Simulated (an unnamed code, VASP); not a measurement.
**Al2O3 in VASP and in the unnamed code**

```xyz
5
Lattice="2.9656 0.0000 0.0000 -1.4828 2.5683 0.0000 0.0000 0.0000 8.8319" Properties=species:S:1:pos:R:3 pbc="T T T"
Al    0.0000    0.0000    1.3247
Al    0.0000    0.0000    7.5072
O     0.0000    1.7122    1.9635
O     1.4828    0.8561    0.0000
O     0.0000    1.7122    6.8684
```

Alike in both runs: task single point; functional r2SCAN; k mesh 12 × 12 × 4; occupations gaussian, width 0.05 eV; no spin polarisation.

|  | VASP | unnamed code |
| --- | --- | --- |
| version | VASP 6.6.1 | unnamed code |
| potentials or method | VASP PAW PBE potentials, release 64 (Al, O) | scalar-relativistic, plane waves, PAW |
| plane-wave cutoff (eV) | 520 | 500 |
| valence electrons in the cell | 24 | 24 |

The unnamed code gave:

* gap on the k mesh at the Fermi level (eV): 4.72
* least direct gap on the mesh (eV): 4.93
* pressure (GPa): -8.2
* traceless stress, the component that is largest in VASP (GPa): 14.84
* rms of the force components (eV/Å): 0.505

Which values does VASP return?

gap on the k mesh at the Fermi level (eV): 4.69; least direct gap on the mesh (eV): 4.90; pressure (GPa): -8.4; traceless stress, the component that is largest in VASP (GPa): 14.63; rms of the force components (eV/Å): 0.512.

VASP's potentials were made for PBE, not for r2SCAN. Atom by atom the forces differ by 0.015 eV/Å (rms over components). With one functional, cell and mesh, what is left measures potentials, basis and numerics.

Cost of the runs:

- unnamed code: 16 s of wall time on 1 thread of a virtual AMD Turin (Zen 5), started by `dft run input.yaml --threads 1 --pin off --max-ram 2560MiB --backend cpu --events-out ev --progress --plain --runs-dir out`.

Each run was timed once on a host shared with other jobs, which can slow it. A time includes anything else that the run computed. The unnamed code was a development build.
